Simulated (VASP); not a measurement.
# NaSnI3 (P4/mmm) in VASP: a series of runs, part 2 of 2

VASP 6.6.1.

## (3) Single point, r2SCAN (epitaxial xy strain +0.5%)

POSCAR

```
NaSnI3
1.0
    6.2325468245      0.0000000000      0.0000000000
    0.0000000000      6.2325468245      0.0000000000
    0.0000000000      0.0000000000      6.1879487450
Na Sn I
1 1 3
Direct
    0.0000000000      0.0000000000      0.0000000000
    0.5000000000      0.5000000000      0.5000000000
    0.5000000000      0.5000000000      0.0000000000
    0.5000000000      0.0000000000      0.5000000000
    0.0000000000      0.5000000000      0.5000000000
```

INCAR.step1

```
ALGO = Normal
EDIFF = 1E-4
ENCUT = 520
GGA = PE
ISMEAR = 0
LASPH = T
LCHARG = F
LREAL = F
LWAVE = T
NBANDS = 29
NELM = 100
PREC = Accurate
SIGMA = 0.01
```

INCAR.step2

```
ALGO = Normal
EDIFF = 1E-6
ENCUT = 520
ISIF = 2
ISMEAR = 0
ISTART = 1
LASPH = T
LCHARG = T
LELF = T
LMIXTAU = T
LREAL = F
LVHAR = T
LWAVE = F
METAGGA = R2SCAN
NBANDS = 29
NELM = 100
PREC = Accurate
SIGMA = 0.01
```

KPOINTS

```
k-points
0
Gamma
  4 4 4
```

Potentials or basis: VASP PAW PBE potentials, release 64 (Na_pv, Sn_d, I).

Launch:

```
$ cat potpaw_PBE.64/Na_pv/POTCAR potpaw_PBE.64/Sn_d/POTCAR potpaw_PBE.64/I/POTCAR > POTCAR
$ cp INCAR.step1 INCAR
$ mpirun -np 1 vasp_std > vasp.out
$ cp INCAR.step2 INCAR
$ mpirun -np 1 vasp_std > vasp.out
```

OUTCAR:

```text
EDIFF = 1E-6
   ENCUT = 520
   ISIF = 2
   ISMEAR = 0
   ISTART = 1
   LASPH = T
   LREAL = F
   METAGGA = R2SCAN
   NELM = 100
   PREC = Accurate

 ion  position               nearest neighbor table
   1  0.000  0.000  0.000-
   2  0.500  0.500  0.500-   3 3.09   3 3.09   5 3.12   4 3.12   4 3.12   5 3.12
   3  0.500  0.500  0.000-   2 3.09   2 3.09
   4  0.500  0.000  0.500-   2 3.12   2 3.12
   5  0.000  0.500  0.500-   2 3.12   2 3.12

  LATTYP: Found a simple tetragonal cell.
 ALAT       =     6.2325468245
 C/A-ratio  =     0.9928443250

  Lattice vectors:

 A1 = (   6.2325468245,   0.0000000000,   0.0000000000)
 A2 = (   0.0000000000,   6.2325468245,   0.0000000000)
 A3 = (   0.0000000000,   0.0000000000,   6.1879487450)

Analysis of symmetry for initial positions (statically):
=====================================================================
 Subroutine PRICEL returns:
 Original cell was already a primitive cell.

 Routine SETGRP: Setting up the symmetry group for a
 simple tetragonal supercell.

 Subroutine GETGRP returns: Found 16 space group operations
 (whereof 16 operations were pure point group operations)
 out of a pool of 16 trial point group operations.

The static configuration has the point symmetry D_4h.

Analysis of symmetry for dynamics (positions and initial velocities):
=====================================================================
 Subroutine PRICEL returns:
 Original cell was already a primitive cell.

 Routine SETGRP: Setting up the symmetry group for a
 simple tetragonal supercell.

 Subroutine GETGRP returns: Found 16 space group operations
 (whereof 16 operations were pure point group operations)
 out of a pool of 16 trial point group operations.

The dynamic configuration has the point symmetry D_4h.

 Subroutine INISYM returns: Found 16 space group operations
 (whereof 16 operations are pure point group operations),
 and found     1 'primitive' translations

----------------------------------------------------------------------------------------

                                     Primitive cell

  volume of cell :     240.3686

  direct lattice vectors                    reciprocal lattice vectors
     6.232546824  0.000000000  0.000000000     0.160448052  0.000000000  0.000000000
     0.000000000  6.232546824  0.000000000     0.000000000  0.160448052  0.000000000
     0.000000000  0.000000000  6.187948745     0.000000000  0.000000000  0.161604441

  length of vectors
     6.232546824  6.232546824  6.187948745     0.160448052  0.160448052  0.161604441

  position of ions in fractional coordinates (direct lattice)
     0.000000000  0.000000000  0.000000000
     0.500000000  0.500000000  0.500000000
     0.500000000  0.500000000  0.000000000
     0.500000000  0.000000000  0.500000000
     0.000000000  0.500000000  0.500000000

  ion indices of the primitive-cell ions
   primitive index   ion index
                 1           1
                 2           2
                 3           3
                 4           4
                 5           5

----------------------------------------------------------------------------------------

 KPOINTS: k-points

Automatic generation of k-mesh.
 Grid dimensions read from file:
 generate k-points for:    4    4    4

 Generating k-lattice:

  Cartesian coordinates                     Fractional coordinates (reciprocal lattice)
     0.040112013  0.000000000  0.000000000     0.250000000  0.000000000  0.000000000
     0.000000000  0.040112013  0.000000000     0.000000000  0.250000000  0.000000000
     0.000000000  0.000000000  0.040401110     0.000000000  0.000000000  0.250000000

  Length of vectors
     0.040112013  0.040112013  0.040401110

  Shift w.r.t. Gamma in fractional coordinates (k-lattice)
     0.000000000  0.000000000  0.000000000

 Subroutine IBZKPT returns following result:
 ===========================================

 Found     18 irreducible k-points:

 Following reciprocal coordinates:
            Coordinates               Weight
  0.000000  0.000000  0.000000      1.000000
  0.250000  0.000000  0.000000      4.000000
  0.500000  0.000000  0.000000      2.000000
  0.250000  0.250000  0.000000      4.000000
  0.500000  0.250000  0.000000      4.000000
  0.500000  0.500000  0.000000      1.000000
[... 10 lines left out ...]
  0.500000  0.250000  0.500000      4.000000
  0.500000  0.500000  0.500000      1.000000
   k-points           NKPTS =     18   k-points in BZ     NKDIM =     18   number of bands    NBANDS=     29
   number of dos      NEDOS =    301   number of ions     NIONS =      5
   total plane-waves  NPLWV = 110592
   dimension x,y,z NGX =    48 NGY =   48 NGZ =   48
   dimension x,y,z NGXF=    96 NGYF=   96 NGZF=   96
   ions per type =               1   1   3
   NGX,Y,Z   is equivalent  to a cutoff of  12.80, 12.80, 12.90 a.u.
   NGXF,Y,Z  is equivalent  to a cutoff of  25.61, 25.61, 25.79 a.u.
 SYSTEM =  unknown system
   PREC   = accura    normal or accurate (medium, high low for compatibility)
   ISTART =      1    job   : 0-new  1-cont  2-samecut
   ICHARG =      0    charge: 1-file 2-atom 10-const
   ISPIN  =      1    spin polarized calculation?
   LNONCOLLINEAR =      F non collinear calculations
   LSORBIT =      F    spin-orbit coupling
   LASPH  =      T    aspherical Exc in radial PAW
   ENCUT  =  520.0 eV  38.22 Ry    6.18 a.u.  11.59 11.59 11.51*2*pi/ulx,y,z
   NELM   =    100;   NELMIN=  2; NELMDL=  0     # of ELM steps
   EDIFF  = 0.1E-05   stopping-criterion for ELM
   LREAL  =      F    real-space projection
   EDIFFG = 0.1E-04   stopping-criterion for IOM
   NSW    =      0    number of steps for IOM
   IBRION =     -1    ionic relax: 0-MD 1-quasi-New 2-CG
   NFREE  =      0    steps in history (QN), initial steepest desc. (CG)
   ISIF   =      2    stress and relaxation
   ISYM   =      2    0-nonsym 1-usesym 2-fastsym
   POTIM  = 0.5000    time-step for ionic-motion
   TEBEG  =    0.0;   TEEND  =   0.0 temperature during run
   PSTRESS=    0.0 pullay stress
   NELECT =      42.0000    total number of electrons
   NUPDOWN=      -1.0000    fix difference up-down
   EMIN   =  10.00;   EMAX   =-10.00  energy-range for DOS
   EFERMI =   0.00;   METHOD = LEGACY
   ISMEAR =     0;   SIGMA  =   0.01  broadening in eV -4-tet -1-fermi 0-gaus
   EFERMI_NEDOS =   21; number of points for ismear=-14 and -15
   IALGO  =     38    algorithm
   IMIX   =      4    mixing-type and parameters
     AMIX     =   0.40;   BMIX     =  1.00
     AMIX_MAG =   1.60;   BMIX_MAG =  1.00
  volume/ion in A,a.u.               =      48.07       324.42
  Fermi-wavevector in a.u.,A,eV,Ry     =   0.915234  1.729541 11.396957  0.837653
  Thomas-Fermi vector in A             =   2.039952
   LORBIT       =      0    0 simple, 1 ext, 2 COOP (PROOUT), +10 PAW based schemes
   METAGGA = R2SCAN    functional components
   LHFCALC =     F    Hartree Fock is set to
   AEXX    =    0.0000 exact exchange contribution
   IVDW    =     0    specifies the selected vdW correction
   LEPSILON=     F    determine dielectric tensor
   LRPA    =     F    only Hartree local field effects (RPA)
 non-spin polarized calculation
 Gauss-broadening in eV      SIGMA  =   0.01
  energy-cutoff  :      520.00
  volume of cell :      240.37
 maximum number of plane-waves:      6515
 NGX is ok and might be reduce to    48

 number of electron      42.0000003 magnetization

 Free energy of the ion-electron system (eV)
  ---------------------------------------------------
  ext. energy  EPLUGINS =         0.00000000
  ---------------------------------------------------
  free energy    TOTEN  =      -105.44180825 eV

  energy without entropy =     -105.44180825  energy(sigma->0) =     -105.44180825

 E-fermi :   2.3883     XC(G=0):  -7.2411

 val. band max:        2.3383432798   @ k =   0.5000   0.5000   0.5000
 cond. band min:       2.7733081359   @ k =   0.5000   0.5000   0.5000
 fundamental gap:      0.4349648561
 Fermi energy:         2.3883093648

 k-point     1 :       0.0000    0.0000    0.0000
  band No.  band energies     occupation
      1     -25.0908      2.00000
      2     -25.0908      2.00000
      3     -25.0908      2.00000
      4     -20.6254      2.00000
      5     -20.6250      2.00000
      6     -20.6001      2.00000
[... 565 lines left out ...]
     28       7.8591      0.00000
     29       7.9519      0.00000

------------------------ aborting loop because EDIFF is reached ----------------------------------------

  FORCE on cell =-STRESS in cart. coord.  units (eV):
  Direction    XX          YY          ZZ          XY          YZ          ZX
  --------------------------------------------------------------------------------------
  -------------------------------------------------------------------------------------
  Total       -0.3301891     -0.3301891      0.0467771      0.0000000      0.0000000      0.0000000
  in kB       -2.2008758     -2.2008758      0.3117929      0.0000000      0.0000000      0.0000000
  external PRESSURE =      -1.3633196 kB  Pullay stress =       0.0000000 kB

 VOLUME and BASIS-vectors are now :
 -----------------------------------------------------------------------------
  energy-cutoff  :      520.00
  volume of cell :      240.37
      direct lattice vectors                 reciprocal lattice vectors
     6.232546824  0.000000000  0.000000000     0.160448052  0.000000000  0.000000000
     0.000000000  6.232546824  0.000000000     0.000000000  0.160448052  0.000000000
     0.000000000  0.000000000  6.187948745     0.000000000  0.000000000  0.161604441

 POSITION                                       TOTAL-FORCE (eV/Angst)
 -----------------------------------------------------------------------------------
      0.00000      0.00000      0.00000         0.000000      0.000000      0.000000
      3.11627      3.11627      3.09397         0.000000      0.000000      0.000000
      3.11627      3.11627      0.00000         0.000000      0.000000      0.000000
      3.11627      0.00000      3.09397         0.000000      0.000000      0.000000
      0.00000      3.11627      3.09397         0.000000      0.000000      0.000000
 -----------------------------------------------------------------------------------
    total drift:                                0.000000     -0.000000     -0.000000

  FREE ENERGIE OF THE ION-ELECTRON SYSTEM (eV)
  ---------------------------------------------------
  free  energy   TOTEN  =      -105.4418082528 eV

  energy  without entropy=     -105.4418082528  energy(sigma->0) =     -105.44180825
```

Wall time 9.4 min (1 thread of Oxide Virtual Turin-like, shared host); peak memory 0.4 GiB.

What came out:

```yaml
Free_energy: -105.4418 eV
Pressure: -0.1 GPa
Band_gap_on_the_k_mesh: 0.43 eV
```

Stress tensor (GPa, compression positive):
```
-0.22  0.00  0.00
 0.00 -0.22  0.00
 0.00  0.00  0.03
```

Caveat: the cell differs from its parent crystal (epitaxial xy strain +0.5%); semilocal functionals underestimate gaps, and a narrow one can read as zero; the PAW data sets were made with another functional, which shifts forces and pressure a little; spin-orbit coupling is left out, which moves the levels of the heavy elements.
